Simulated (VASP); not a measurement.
Write the native input for VASP 6.6.1 that does the following.

```yaml
Task: single point
Functional: PBEsol
Potentials_or_basis: VASP PAW PBE potentials, release 64 (Al, Ni)
Cutoff: 520 eV
k_mesh: 14 × 14 × 14
Occupations: gaussian, width 0.15 eV
Spin: no spin polarisation
Dipole_correction: no
Further_INCAR_settings: ALGO = Fast; EDIFF = 1e-07; NBANDS = 24
```

The structure of AlNi3 lies in POSCAR:

```
AlNi3
1.0
   -0.0684734296      2.8085614284      2.8085614284
    2.8085614284     -0.0684734296      2.8085614284
    2.8085614284      2.8085614284     -0.0684734296
Al Ni
1 3
Direct
    0.5000000000      0.5000000000      0.5000000000
    0.2500000000      0.2500000000      0.2500000000
    0.0000000000      0.0000000000      0.0000000000
    0.7500000000      0.7500000000      0.7500000000
```

The input as run:

INCAR

```
SYSTEM = AlNi3
PREC = Accurate
ENCUT = 520
EDIFF = 1E-7
ISMEAR = 0
SIGMA = 0.15
LREAL = .FALSE.
LASPH = .TRUE.
NELM = 60
ALGO = Fast
ISIF = 2
LWAVE = .FALSE.
LCHARG = .FALSE.
GGA = PS
NBANDS = 24
```

KPOINTS

```
regular mesh
0
G
  14 14 14
  0 0 0
```

Potentials or basis: VASP PAW PBE potentials, release 64 (Al, Ni).

Run with:

```console
$ cat potpaw_PBE.64/Al/POTCAR potpaw_PBE.64/Ni/POTCAR > POTCAR
$ mpirun -np 1 vasp_std > vasp.out
```

Results of the run:

| Item | Value |
| --- | --- |
| Pressure | -8.0 GPa |
| Largest force | 0.040 eV/Å |
| Band gap on the k mesh | zero (an odd number of electrons rules out a gap without spin polarisation) |

Caveat: the cell stands under tension; the PAW data sets were made with another functional, which shifts forces and pressure a little.

Wall time 4 min on 1 thread of Oxide Virtual Turin-like Processor, on a shared host, peak memory 0.34 GiB.
